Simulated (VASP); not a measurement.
# BeZn9Cd2S12 (P1) in VASP: single point with PBE

Aim: the single point of BeZn9Cd2S12 with PBE.

Everything below comes from runs of VASP 6.6.1. Logs are shortened: lines on timing, memory, paths and dates and some standing lists are left out, and cuts for length are marked.

**1. The cell of the first run**

The typed cell holds 24 atoms: a = 7.721 Å, b = 7.721 Å, c = 9.491 Å, α = 90.20°, β = 89.79°, γ = 119.64°.

**2. Single point, PBE**

INCAR

```
ALGO = Normal ; EDIFF = 1E-6
ENCUT = 520 ; GGA = PE
ISIF = 2 ; ISMEAR = 0
ISYM = 0 ; LASPH = T
LCHARG = F ; LREAL = Auto
LWAVE = F ; NBANDS = 121
NELM = 60 ; PREC = Accurate
SIGMA = 0.1
```

KPOINTS

```
Automatic mesh
0
Gamma
  2 2 2
  0.5 0.5 0.5
```

POSCAR

```
BeZn9Cd2S12
1.0
   -5.4776385141     -5.4414051772      0.0119956000
   -0.0119331826      5.4413427598      5.4770947705
   -5.4878150352      5.4635772983     -5.4873961264
Be S Zn Cd
1 12 9 2
Direct
    0.3324751299      0.6650914942      0.6674520753
    0.3439365401      0.1709808354      0.9131525261
    0.8265509791      0.1709543863      0.9134527933
    0.6653129995      0.3320403828      0.5895895298
    0.1766494888      0.3547052827      0.5924829438
    0.4878653485      0.5097224522      0.2390218776
    0.0194981769      0.5086530593      0.2393687641
    0.3322941743      0.6652409682      0.8925397163
    0.8265359884      0.6535682269      0.9131832063
    0.6429005492      0.8208979465      0.5925102158
    0.1772266620      0.8201583147      0.5923574707
    0.4888785793      0.9779475491      0.2393562143
   -0.0008754682      0.9984570859      0.2827328765
    0.4954640587      0.9910000480      0.9902133534
    0.8324104459      0.1651949716      0.6664270392
    0.3312882997      0.1646536660      0.6661058873
    0.1698897077      0.3408010158      0.3430553886
    0.4953426521      0.5021902723     -0.0101053665
    0.0064842024      0.5020312039     -0.0097798760
    0.8326861429      0.6660323617      0.6661229088
    0.6567828934      0.8276533181      0.3431107852
    0.1706390716      0.8268970457      0.3428727141
   -0.0007815146      0.9983105387      1.0173510315
    0.6651326263      0.3323397725      0.3235381996
```

Potentials or basis: VASP PAW PBE potentials, release 64 (Be, S, Zn, Cd).

On the command line:

```bash
$ cat potpaw_PBE.64/Be/POTCAR potpaw_PBE.64/S/POTCAR potpaw_PBE.64/Zn/POTCAR potpaw_PBE.64/Cd/POTCAR > POTCAR
$ mpirun -np 1 vasp_std > vasp.out
```

OUTCAR:

```text
EDIFF = 1E-6
   ENCUT = 520
   GGA = PE
   ISIF = 2
   ISMEAR = 0
   ISYM = 0
   LASPH = T
   LREAL = Auto
   NELM = 60
   PREC = Accurate

 ion  position               nearest neighbor table
   1  0.332  0.665  0.667-   8 2.14  11 2.19   5 2.20  10 2.20
   2  0.344  0.171  0.913-  14 2.34  18 2.34  16 2.35  23 2.51
   3  0.827  0.171  0.913-  19 2.34  14 2.34  15 2.35  23 2.51
   4  0.665  0.332  0.590-  15 2.35  20 2.35  16 2.35  24 2.53
   5  0.177  0.355  0.592-   1 2.20  17 2.37  16 2.41  15 2.42
   6  0.488  0.510  0.239-  21 2.35  17 2.35  18 2.37  24 2.50
[... 16 lines left out ...]
  23  0.999  0.998  0.017-   3 2.51   2 2.51   9 2.51  13 2.52
  24  0.665  0.332  0.324-   6 2.50   7 2.51  12 2.51   4 2.53

IMPORTANT INFORMATION: All symmetrisations will be switched off!
NOSYMM: (Re-)initialisation of all symmetry stuff for point group C_1.

----------------------------------------------------------------------------------------

                                     Primitive cell

  volume of cell :     491.7391

  direct lattice vectors                    reciprocal lattice vectors
    -5.477638514 -5.441405177  0.011995600    -0.121575315 -0.061257619  0.060592875
    -0.011933183  5.441342760  5.477094770    -0.060588243  0.061259727  0.121586689
    -5.487815035  5.463577298 -5.487396126    -0.060740269  0.061010815 -0.060744901

  length of vectors
     7.720981666  7.720551830  9.490959225     0.149011911  0.149020174  0.105364334

  position of ions in fractional coordinates (direct lattice)
     0.332475130  0.665091494  0.667452075
     0.343936540  0.170980835  0.913152526
     0.826550979  0.170954386  0.913452793
     0.665313000  0.332040383  0.589589530
     0.176649489  0.354705283  0.592482944
     0.487865349  0.509722452  0.239021878
[... 16 lines left out ...]
     0.999218485  0.998310539  0.017351031
     0.665132626  0.332339772  0.323538200

  ion indices of the primitive-cell ions
   primitive index   ion index
                 1           1
                 2           2
                 3           3
                 4           4
                 5           5
                 6           6
[... 16 lines left out ...]
                23          23
                24          24

----------------------------------------------------------------------------------------

 KPOINTS: Automatic mesh

Automatic generation of k-mesh.
 Grid dimensions read from file:
 generate k-points for:    2    2    2

 Generating k-lattice:

  Cartesian coordinates                     Fractional coordinates (reciprocal lattice)
    -0.060787658 -0.030628809  0.030296438     0.500000000  0.000000000 -0.000000000
    -0.030294121  0.030629864  0.060793344     0.000000000  0.500000000  0.000000000
    -0.030370134  0.030505407 -0.030372451     0.000000000  0.000000000  0.500000000

  Length of vectors
     0.074505955  0.074510087  0.052682167

  Shift w.r.t. Gamma in fractional coordinates (k-lattice)
     0.500000000  0.500000000  0.500000000

 Subroutine IBZKPT returns following result:
 ===========================================

 Found      4 irreducible k-points:

 Following reciprocal coordinates:
            Coordinates               Weight
  0.250000  0.250000  0.250000      2.000000
 -0.250000  0.250000  0.250000      2.000000
  0.250000 -0.250000  0.250000      2.000000
 -0.250000 -0.250000  0.250000      2.000000
   k-points           NKPTS =      4   k-points in BZ     NKDIM =      4   number of bands    NBANDS=    121
   number of dos      NEDOS =    301   number of ions     NIONS =     24
   total plane-waves  NPLWV = 259200
   dimension x,y,z NGX =    60 NGY =   60 NGZ =   72
   dimension x,y,z NGXF=   120 NGYF=  120 NGZF=  144
   ions per type =               1  12   9   2
   NGX,Y,Z   is equivalent  to a cutoff of  12.92, 12.92, 12.61 a.u.
   NGXF,Y,Z  is equivalent  to a cutoff of  25.84, 25.84, 25.22 a.u.
 SYSTEM =  unknown system
   PREC   = accura    normal or accurate (medium, high low for compatibility)
   ISTART =      0    job   : 0-new  1-cont  2-samecut
   ICHARG =      2    charge: 1-file 2-atom 10-const
   ISPIN  =      1    spin polarized calculation?
   LNONCOLLINEAR =      F non collinear calculations
   LSORBIT =      F    spin-orbit coupling
   LASPH  =      T    aspherical Exc in radial PAW
   ENCUT  =  520.0 eV  38.22 Ry    6.18 a.u.  14.36 14.36 17.65*2*pi/ulx,y,z
   NELM   =     60;   NELMIN=  2; NELMDL= -5     # of ELM steps
   EDIFF  = 0.1E-05   stopping-criterion for ELM
   LREAL  =      T    real-space projection
   EDIFFG = 0.1E-04   stopping-criterion for IOM
   NSW    =      0    number of steps for IOM
   IBRION =     -1    ionic relax: 0-MD 1-quasi-New 2-CG
   NFREE  =      0    steps in history (QN), initial steepest desc. (CG)
   ISIF   =      2    stress and relaxation
   ISYM   =      0    0-nonsym 1-usesym 2-fastsym
   POTIM  = 0.5000    time-step for ionic-motion
   TEBEG  =    0.0;   TEEND  =   0.0 temperature during run
   PSTRESS=    0.0 pullay stress
   NELECT =     206.0000    total number of electrons
   NUPDOWN=      -1.0000    fix difference up-down
   EMIN   =  10.00;   EMAX   =-10.00  energy-range for DOS
   EFERMI =   0.00;   METHOD = LEGACY
   ISMEAR =     0;   SIGMA  =   0.10  broadening in eV -4-tet -1-fermi 0-gaus
   EFERMI_NEDOS =   21; number of points for ismear=-14 and -15
   IALGO  =     38    algorithm
   IMIX   =      4    mixing-type and parameters
     AMIX     =   0.40;   BMIX     =  1.00
     AMIX_MAG =   1.60;   BMIX_MAG =  1.00
  volume/ion in A,a.u.               =      20.49       138.27
  Fermi-wavevector in a.u.,A,eV,Ry     =   1.224952  2.314823 20.415636  1.500507
  Thomas-Fermi vector in A             =   2.360008
   LORBIT       =      0    0 simple, 1 ext, 2 COOP (PROOUT), +10 PAW based schemes
   GGA     = PE    functional components
   LHFCALC =     F    Hartree Fock is set to
   AEXX    =    0.0000 exact exchange contribution
   IVDW    =     0    specifies the selected vdW correction
   LEPSILON=     F    determine dielectric tensor
   LRPA    =     F    only Hartree local field effects (RPA)
 non-spin polarized calculation
 Gauss-broadening in eV      SIGMA  =   0.10
  energy-cutoff  :      520.00
  volume of cell :      491.74
 maximum number of plane-waves:     13252
 NGX is ok and might be reduce to    60
   NGX = 29   NGY = 29   NGZ = 35

 number of electron     206.0000001 magnetization

 Free energy of the ion-electron system (eV)
  ---------------------------------------------------
  ext. energy  EPLUGINS =         0.00000000
  ---------------------------------------------------
  free energy    TOTEN  =       -83.45238941 eV

  energy without entropy =      -83.45238941  energy(sigma->0) =      -83.45238941

 E-fermi :   2.2918     XC(G=0):  -9.4741

 val. band max:        1.8160882134   @ k =   0.2500  -0.2500   0.2500
 cond. band min:       4.8163322624   @ k =   0.2500  -0.2500   0.2500
 fundamental gap:      3.0002440490
 Fermi energy:         2.2917730034

 k-point     1 :       0.2500    0.2500    0.2500
  band No.  band energies     occupation
      1     -10.7039      2.00000
      2     -10.4458      2.00000
      3     -10.4148      2.00000
      4     -10.3373      2.00000
      5     -10.1917      2.00000
      6     -10.1461      2.00000
[... 107 lines left out ...]
    114       6.8847      0.00000
    115       7.0195      0.00000

 k-point     2 :      -0.2500    0.2500    0.2500
  band No.  band energies     occupation
      1     -10.8611      2.00000
      2     -10.5387      2.00000
      3     -10.3109      2.00000
      4     -10.1771      2.00000
      5     -10.1244      2.00000
      6     -10.1105      2.00000
[... 107 lines left out ...]
    114       6.4037      0.00000
    115       6.5389      0.00000

 k-point     3 :       0.2500   -0.2500    0.2500
  band No.  band energies     occupation
      1     -10.8628      2.00000
      2     -10.5343      2.00000
      3     -10.2810      2.00000
      4     -10.1819      2.00000
      5     -10.1593      2.00000
      6     -10.1573      2.00000
[... 107 lines left out ...]
    114       6.4815      0.00000
    115       6.6971      0.00000

 k-point     4 :      -0.2500   -0.2500    0.2500
  band No.  band energies     occupation
      1     -10.7039      2.00000
      2     -10.4458      2.00000
      3     -10.4148      2.00000
      4     -10.3374      2.00000
      5     -10.1918      2.00000
      6     -10.1460      2.00000
[... 107 lines left out ...]
    114       6.8842      0.00000
    115       7.0195      0.00000
 [bands above 115 left out]

------------------------ aborting loop because EDIFF is reached ----------------------------------------

  FORCE on cell =-STRESS in cart. coord.  units (eV):
  Direction    XX          YY          ZZ          XY          YZ          ZX
  --------------------------------------------------------------------------------------
  -------------------------------------------------------------------------------------
  Total        0.7090626      0.7162094      0.7169153      0.0179772      0.0202723     -0.0027986
  in kB        2.3102576      2.3335433      2.3358433      0.0585729      0.0660508     -0.0091183
  external PRESSURE =       2.3265480 kB  Pullay stress =       0.0000000 kB

 VOLUME and BASIS-vectors are now :
 -----------------------------------------------------------------------------
  energy-cutoff  :      520.00
  volume of cell :      491.74
      direct lattice vectors                 reciprocal lattice vectors
    -5.477638514 -5.441405177  0.011995600    -0.121575315 -0.061257619  0.060592875
    -0.011933183  5.441342760  5.477094770    -0.060588243  0.061259727  0.121586689
    -5.487815035  5.463577298 -5.487396126    -0.060740269  0.061010815 -0.060744901

 POSITION                                       TOTAL-FORCE (eV/Angst)
 -----------------------------------------------------------------------------------
     -5.49197      5.45653     -0.01582        -0.004480      0.001503     -0.005332
     -6.89721      4.04795     -4.07023        -0.011087     -0.013007      0.013908
     -9.54245      1.42334     -4.06623         0.015428      0.010936      0.015270
     -6.88386      1.40778     -1.40871        -0.010621      0.010279     -0.008433
     -4.22329      4.20593     -1.30632         0.011881     -0.012148     -0.018194
     -3.99014      1.42482      1.48604         0.015545      0.004341      0.014378
[... 16 lines left out ...]
     -5.58049      0.08980      5.38462        -0.002375      0.001378     -0.002070
     -5.42284     -0.04321      0.05285        -0.003020      0.003110     -0.002921
 -----------------------------------------------------------------------------------
    total drift:                               -0.003701      0.007021     -0.003511

  FREE ENERGIE OF THE ION-ELECTRON SYSTEM (eV)
  ---------------------------------------------------
  free  energy   TOTEN  =       -83.4523894055 eV

  energy  without entropy=      -83.4523894055  energy(sigma->0) =      -83.45238941
```

Run time: 8.1 min. Hardware: 1 thread of Intel Xeon Platinum 8259CL at 2.50GHz (Skylake/Cascade Lake), shared host; peak memory 0.64 GiB.

What came out:

```
Free energy            : -83.4524 eV
Pressure               : 0.2 GPa
Largest force          : 0.029 eV/Å
Band gap on the k mesh : 3.00 eV
```

Forces on the atoms (eV/Å):
```
Be  -0.004  0.002 -0.005
S   -0.011 -0.013  0.014
S    0.015  0.011  0.015
S   -0.011  0.010 -0.008
S    0.012 -0.012 -0.018
S    0.016  0.004  0.014
S   -0.005 -0.015  0.017
S    0.008 -0.006  0.006
S    0.015 -0.014 -0.009
S   -0.015 -0.010  0.010
S    0.011  0.015  0.011
S    0.016 -0.013 -0.004
S   -0.015  0.017 -0.018
Zn  -0.005  0.006 -0.008
Zn   0.002 -0.002  0.002
Zn   0.001 -0.001  0.003
Zn  -0.004  0.001 -0.003
Zn  -0.006  0.008 -0.006
Zn  -0.009  0.005 -0.005
Zn   0.000 -0.001  0.002
Zn  -0.002  0.000 -0.002
Zn  -0.003  0.003 -0.002
Cd  -0.002  0.001 -0.002
Cd  -0.003  0.003 -0.003
```

Levels at points of the mesh, in eV from the valence-band top:
```csv
k point,band 100,band 101,band 102,band 103,band 104,band 105,band 106,band 107
"(0.25, 0.25, 0.25)",-0.65,-0.60,-0.45,-0.33,3.70,3.91,4.24,4.39
```

Caveat: a shifted mesh leaves out Γ, where band edges can lie. A k mesh can miss the band edges.
